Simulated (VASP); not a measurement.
A run of VASP 6.6.1:

Contents of INCAR:

```
PREC = Accurate
ENCUT = 500
EDIFF = 1E-6
ISMEAR = 0
SIGMA = 0.15
LREAL = False
LASPH = True
NELM = 120
ALGO = Normal
ISIF = 2
LWAVE = False
LCHARG = False
GGA = PE
NBANDS = 21
GGA_COMPAT = False
```

Contents of KPOINTS:

```
Automatic mesh
0
Gamma
  3 3 3
```

The input POSCAR:

```
RbTlS
1.0
    0.0000000000      3.3341572254      7.0462975368
    3.3820748063      0.0000000000      7.0462975368
    3.3820748063      3.3341572254      0.0000000000
Rb Tl S
1 1 1
Direct
    0.6253509967      0.6253509967      0.3746490033
    0.9031077604      0.9031077604      0.0968922396
    0.0785004129      0.0785004129      0.9214995871
```

Potentials or basis: VASP PAW PBE potentials, release 64 (Rb_sv, Tl_d, S).

Launch:

```sh
$ cat potpaw_PBE.64/Rb_sv/POTCAR potpaw_PBE.64/Tl_d/POTCAR potpaw_PBE.64/S/POTCAR > POTCAR
$ mpirun -np 1 vasp_std > vasp.out
```

Hardware: 1 thread of Intel(R) Xeon(R) 6975P-C (Granite Rapids) (shared host).

Question: How long does it take, and how much memory?

Answer: Wall time 32 s on 1 thread of Intel(R) Xeon(R) 6975P-C (Granite Rapids), on a shared host, peak memory 0.33 GiB. Counts: scf iterations 16, k points 8.
